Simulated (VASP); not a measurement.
# Ca3PN in VASP: single point with RPBE

Aim: the single point of Ca3PN with RPBE.

Program: VASP 6.6.1. These are calculated values, not measurements. Logs are shortened: lines on timing, memory, paths and dates and some standing lists are left out, and cuts for length are marked.

## (1) The cell of the first run

The cell holds a disordered packing, 5 atoms: a = 4.934 Å, b = 5.069 Å, c = 4.884 Å, α = 87.50°, β = 76.84°, γ = 97.37°.

## (2) Single point, RPBE

Input file INCAR:

```
SYSTEM = Ca3PN
  ALGO = Normal
  EDIFF = 1E-6
  ENCUT = 520
  GGA = RP
  GGA_COMPAT = .FALSE.
  ISIF = 2
  ISMEAR = -1
  LASPH = .TRUE.
  LCHARG = .TRUE.
  LELF = .TRUE.
  LREAL = .FALSE.
  LVHAR = .TRUE.
  LWAVE = .FALSE.
  NBANDS = 28
  NELM = 120
  PREC = Accurate
  SIGMA = 0.1
```

Input file KPOINTS:

```
k-points
0
G
  3 3 3
  0 0 0
```

Input file POSCAR:

```
Ca3PN
1.0
    4.9056290000     -0.0414270000      0.5302840000
   -0.6448760000      5.0179700000      0.3088830000
    0.5944110000     -0.0065120000      4.8477950000
Ca N P
3 1 1
Direct
    0.1642432280      0.1104857713      0.3401691424
    0.7143022762      0.8141885975      0.0495326051
    0.6124290704      0.4090991404      0.6228676941
    0.1430685415      0.5893679571      0.3616135375
    0.0489854702      0.4101468010      0.8968092534
```

Potentials or basis: VASP PAW PBE potentials, release 64 (Ca_sv, N, P).

On the command line:

```
$ cat potpaw_PBE.64/Ca_sv/POTCAR potpaw_PBE.64/N/POTCAR potpaw_PBE.64/P/POTCAR > POTCAR
$ mpirun -np 1 vasp_std > vasp.out
```

OUTCAR:

```text
SYSTEM = Ca3PN
   EDIFF = 1E-6
   ENCUT = 520
   GGA = RP
   ISIF = 2
   ISMEAR = -1
   LASPH = .TRUE.
   LREAL = .FALSE.
   NELM = 120
   PREC = Accurate

 ion  position               nearest neighbor table
   1  0.164  0.110  0.340-   4 2.45   5 2.80   3 3.13   2 3.16
   2  0.714  0.814  0.050-   5 2.81   3 3.07   1 3.16
   3  0.612  0.409  0.623-   5 2.78   5 2.80   2 3.07   1 3.13
   4  0.143  0.589  0.362-   1 2.45
   5  0.049  0.410  0.897-   3 2.78   1 2.80   3 2.80   2 2.81

  LATTYP: Found a triclinic cell.
 ALAT       =     4.8841051591
 B/A-ratio  =     1.4723000432
 C/A-ratio  =     1.9328716160
 COS(alpha) =     0.0065187108
 COS(beta)  =     0.6129138167
 COS(gamma) =     0.7100002003

  Lattice vectors:

 A1 = (  -0.5944110000,   0.0065120000,  -4.8477950000)
 A2 = (   0.0504650000,  -5.0114580000,  -5.1566780000)
 A3 = (  -6.1449160000,   5.0659090000,  -5.0691960000)

Analysis of symmetry for initial positions (statically):
=====================================================================
 Subroutine PRICEL returns:
 Original cell was already a primitive cell.

 Routine SETGRP: Setting up the symmetry group for a
 triclinic supercell.

 Subroutine GETGRP returns: Found  1 space group operations
 (whereof  1 operations were pure point group operations)
 out of a pool of  2 trial point group operations.

The static configuration has the point symmetry C_1 .

Analysis of symmetry for dynamics (positions and initial velocities):
=====================================================================
 Subroutine PRICEL returns:
 Original cell was already a primitive cell.

 Routine SETGRP: Setting up the symmetry group for a
 triclinic supercell.

 Subroutine GETGRP returns: Found  1 space group operations
 (whereof  1 operations were pure point group operations)
 out of a pool of  2 trial point group operations.

The dynamic configuration has the point symmetry C_1 .

 Subroutine INISYM returns: Found  1 space group operations
 (whereof  1 operations are pure point group operations),
 and found     1 'primitive' translations

----------------------------------------------------------------------------------------

                                     Primitive cell

  volume of cell :     117.6281

  direct lattice vectors                    reciprocal lattice vectors
     4.905629000 -0.041427000  0.530284000     0.206822274  0.028138102 -0.025321656
    -0.644876000  5.017970000  0.308883000     0.001677970  0.199495585  0.000062237
     0.594411000 -0.006512000  4.847795000    -0.022730507 -0.015789030  0.209045235

  length of vectors
     4.934380731  5.068658273  4.884105159     0.210257918  0.199502651  0.210869343

  position of ions in fractional coordinates (direct lattice)
     0.164243228  0.110485771  0.340169142
     0.714302276  0.814188597  0.049532605
     0.612429070  0.409099140  0.622867694
     0.143068541  0.589367957  0.361613537
     0.048985470  0.410146801  0.896809253

  ion indices of the primitive-cell ions
   primitive index   ion index
                 1           1
                 2           2
                 3           3
                 4           4
                 5           5

----------------------------------------------------------------------------------------

 KPOINTS: k-points

Automatic generation of k-mesh.
 Grid dimensions read from file:
 generate k-points for:    3    3    3

 Generating k-lattice:

  Cartesian coordinates                     Fractional coordinates (reciprocal lattice)
     0.068940758  0.009379367 -0.008440552     0.333333333  0.000000000  0.000000000
     0.000559323  0.066498528  0.000020746    -0.000000000  0.333333333 -0.000000000
    -0.007576836 -0.005263010  0.069681745     0.000000000  0.000000000  0.333333333

  Length of vectors
     0.070085973  0.066500884  0.070289781

  Shift w.r.t. Gamma in fractional coordinates (k-lattice)
     0.000000000  0.000000000  0.000000000

 Subroutine IBZKPT returns following result:
 ===========================================

 Found     14 irreducible k-points:

 Following reciprocal coordinates:
            Coordinates               Weight
  0.000000  0.000000  0.000000      1.000000
  0.333333 -0.000000 -0.000000      2.000000
  0.000000  0.333333  0.000000      2.000000
  0.333333  0.333333 -0.000000      2.000000
 -0.333333  0.333333  0.000000      2.000000
  0.000000  0.000000  0.333333      2.000000
  0.333333 -0.000000  0.333333      2.000000
 -0.333333  0.000000  0.333333      2.000000
  0.000000  0.333333  0.333333      2.000000
  0.333333  0.333333  0.333333      2.000000
 -0.333333  0.333333  0.333333      2.000000
 -0.000000 -0.333333  0.333333      2.000000
  0.333333 -0.333333  0.333333      2.000000
 -0.333333 -0.333333  0.333333      2.000000
   k-points           NKPTS =     14   k-points in BZ     NKDIM =     14   number of bands    NBANDS=     28
   number of dos      NEDOS =    301   number of ions     NIONS =      5
   total plane-waves  NPLWV =  57600
   dimension x,y,z NGX =    40 NGY =   40 NGZ =   36
   dimension x,y,z NGXF=    80 NGYF=   80 NGZF=   72
   ions per type =               3   1   1
   NGX,Y,Z   is equivalent  to a cutoff of  13.48, 13.12, 12.25 a.u.
   NGXF,Y,Z  is equivalent  to a cutoff of  26.95, 26.24, 24.51 a.u.
 SYSTEM =  Ca3PN
   PREC   = accura    normal or accurate (medium, high low for compatibility)
   ISTART =      0    job   : 0-new  1-cont  2-samecut
   ICHARG =      2    charge: 1-file 2-atom 10-const
   ISPIN  =      1    spin polarized calculation?
   LNONCOLLINEAR =      F non collinear calculations
   LSORBIT =      F    spin-orbit coupling
   LASPH  =      T    aspherical Exc in radial PAW
   ENCUT  =  520.0 eV  38.22 Ry    6.18 a.u.   9.17  9.42  9.08*2*pi/ulx,y,z
   NELM   =    120;   NELMIN=  2; NELMDL= -5     # of ELM steps
   EDIFF  = 0.1E-05   stopping-criterion for ELM
   LREAL  =      F    real-space projection
   EDIFFG = 0.1E-04   stopping-criterion for IOM
   NSW    =      0    number of steps for IOM
   IBRION =     -1    ionic relax: 0-MD 1-quasi-New 2-CG
   NFREE  =      0    steps in history (QN), initial steepest desc. (CG)
   ISIF   =      2    stress and relaxation
   ISYM   =      2    0-nonsym 1-usesym 2-fastsym
   POTIM  = 0.5000    time-step for ionic-motion
   TEBEG  =    0.0;   TEEND  =   0.0 temperature during run
   PSTRESS=    0.0 pullay stress
   NELECT =      40.0000    total number of electrons
   NUPDOWN=      -1.0000    fix difference up-down
   EMIN   =  10.00;   EMAX   =-10.00  energy-range for DOS
   EFERMI =   0.00;   METHOD = LEGACY
   ISMEAR =    -1;   SIGMA  =   0.10  broadening in eV -4-tet -1-fermi 0-gaus
   EFERMI_NEDOS =   21; number of points for ismear=-14 and -15
   IALGO  =     38    algorithm
   IMIX   =      4    mixing-type and parameters
     AMIX     =   0.40;   BMIX     =  1.00
     AMIX_MAG =   1.60;   BMIX_MAG =  1.00
  volume/ion in A,a.u.               =      23.53       158.76
  Fermi-wavevector in a.u.,A,eV,Ry     =   1.142680  2.159352 17.765358  1.305717
  Thomas-Fermi vector in A             =   2.279377
   LORBIT       =      0    0 simple, 1 ext, 2 COOP (PROOUT), +10 PAW based schemes
   GGA     = RP    functional components
   LHFCALC =     F    Hartree Fock is set to
   AEXX    =    0.0000 exact exchange contribution
   IVDW    =     0    specifies the selected vdW correction
   LEPSILON=     F    determine dielectric tensor
   LRPA    =     F    only Hartree local field effects (RPA)
 non-spin polarized calculation
  energy-cutoff  :      520.00
  volume of cell :      117.63
 maximum number of plane-waves:      3182
 NGX is ok and might be reduce to    40

 number of electron      39.9999998 magnetization

 Free energy of the ion-electron system (eV)
  ---------------------------------------------------
  ext. energy  EPLUGINS =         0.00000000
  ---------------------------------------------------
  free energy    TOTEN  =       -18.25010265 eV

  energy without entropy =      -18.21220407  energy(sigma->0) =      -18.23115336

 E-fermi :   4.0038     XC(G=0):  -8.9384

 val. band max:        3.8473537685   @ k =   0.3333   0.3333  -0.0000
 cond. band min:       4.1988134184   @ k =  -0.3333   0.0000   0.3333
 fundamental gap:      0.3514596499
 Fermi energy:         4.0037576055

 k-point     1 :       0.0000    0.0000    0.0000
  band No.  band energies     occupation
      1     -37.9477      2.00000
      2     -37.4808      2.00000
      3     -37.2155      2.00000
      4     -19.0571      2.00000
      5     -18.9288      2.00000
      6     -18.9026      2.00000
[... 20 lines left out ...]
     27       6.6250      0.00000
     28       7.2129      0.00000

 k-point     2 :       0.3333   -0.0000   -0.0000
  band No.  band energies     occupation
      1     -37.9468      2.00000
      2     -37.4790      2.00000
      3     -37.2178      2.00000
      4     -19.0800      2.00000
      5     -18.9328      2.00000
      6     -18.8953      2.00000
[... 20 lines left out ...]
     27       7.0702      0.00000
     28       7.4199      0.00000

 k-point     3 :       0.0000    0.3333    0.0000
  band No.  band energies     occupation
      1     -37.9469      2.00000
      2     -37.4816      2.00000
      3     -37.2152      2.00000
      4     -19.0670      2.00000
      5     -18.9242      2.00000
      6     -18.8910      2.00000
[... 20 lines left out ...]
     27       7.0953      0.00000
     28       7.2470      0.00000

 k-point     4 :       0.3333    0.3333   -0.0000
  band No.  band energies     occupation
      1     -37.9462      2.00000
      2     -37.4796      2.00000
      3     -37.2176      2.00000
      4     -19.0737      2.00000
      5     -18.9323      2.00000
      6     -18.8894      2.00000
[... 268 lines left out ...]
     27       6.7354      0.00000
     28       7.1157      0.00000

 k-point    13 :       0.3333   -0.3333    0.3333
  band No.  band energies     occupation
      1     -37.9449      2.00000
      2     -37.4804      2.00000
      3     -37.2176      2.00000
      4     -19.0954      2.00000
      5     -18.9456      2.00000
      6     -18.8969      2.00000
[... 20 lines left out ...]
     27       6.9136      0.00000
     28       7.2579      0.00000

 k-point    14 :      -0.3333   -0.3333    0.3333
  band No.  band energies     occupation
      1     -37.9448      2.00000
      2     -37.4802      2.00000
      3     -37.2179      2.00000
      4     -19.0939      2.00000
      5     -18.9470      2.00000
      6     -18.8970      2.00000
[... 20 lines left out ...]
     27       6.7636      0.00000
     28       7.0585      0.00000

------------------------ aborting loop because EDIFF is reached ----------------------------------------

  FORCE on cell =-STRESS in cart. coord.  units (eV):
  Direction    XX          YY          ZZ          XY          YZ          ZX
  --------------------------------------------------------------------------------------
  -------------------------------------------------------------------------------------
  Total       -0.4590076     -1.1348991      4.1947375      0.5252476      2.6873305      2.0690972
  in kB       -6.2520089    -15.4581287     57.1352936      7.1542445     36.6033436     28.1825680
  external PRESSURE =      11.8083854 kB  Pullay stress =       0.0000000 kB

 VOLUME and BASIS-vectors are now :
 -----------------------------------------------------------------------------
  energy-cutoff  :      520.00
  volume of cell :      117.63
      direct lattice vectors                 reciprocal lattice vectors
     4.905629000 -0.041427000  0.530284000     0.206822274  0.028138102 -0.025321656
    -0.644876000  5.017970000  0.308883000     0.001677970  0.199495585  0.000062237
     0.594411000 -0.006512000  4.847795000    -0.022730507 -0.015789030  0.209045235

 POSITION                                       TOTAL-FORCE (eV/Angst)
 -----------------------------------------------------------------------------------
      0.93667      0.54540      1.77029        -0.009127     -0.318647      0.719956
      3.00849      4.05566      0.87040        -0.273275      0.001268      0.184695
      3.11077      2.02342      3.47066         0.574286      0.470106     -0.777783
      0.53672      2.94915      2.01094         0.070950     -0.502914     -0.465102
      0.50888      2.05024      4.50021        -0.362834      0.350187      0.338234
 -----------------------------------------------------------------------------------
    total drift:                                0.000120      0.000200     -0.000068

  FREE ENERGIE OF THE ION-ELECTRON SYSTEM (eV)
  ---------------------------------------------------
  free  energy   TOTEN  =       -18.2501026471 eV

  energy  without entropy=      -18.2122040677  energy(sigma->0) =      -18.23115336
```

Wall time 52 s (1 thread of Intel Xeon (Emerald Rapids), shared host); peak memory 0.24 GiB.

Results:

- Free energy: -18.2501 eV
- Pressure: 1.2 GPa
- Largest force: 1.075 eV/Å
- Band gap on the k mesh: 0.35 eV (least direct gap 0.52 eV)

Forces on the atoms (eV/Å):
```
Ca  -0.009 -0.319  0.720
Ca  -0.273  0.001  0.185
Ca   0.574  0.470 -0.778
N    0.071 -0.503 -0.465
P   -0.363  0.350  0.338
```

Levels at points of the mesh, in eV from the valence-band top:
```
           k point  band 17  band 18  band 19  band 20  band 21  band 22  band 23  band 24
(0.00, 0.00, 0.00)    -2.31    -2.05    -1.69    -0.77     0.64     1.32     1.49     1.78
```

Caveat: the k points lie up to 0.44 Å⁻¹ apart; semilocal functionals underestimate gaps, and a narrow one can read as zero; the PAW data sets were made with another functional, which shifts forces and pressure a little.
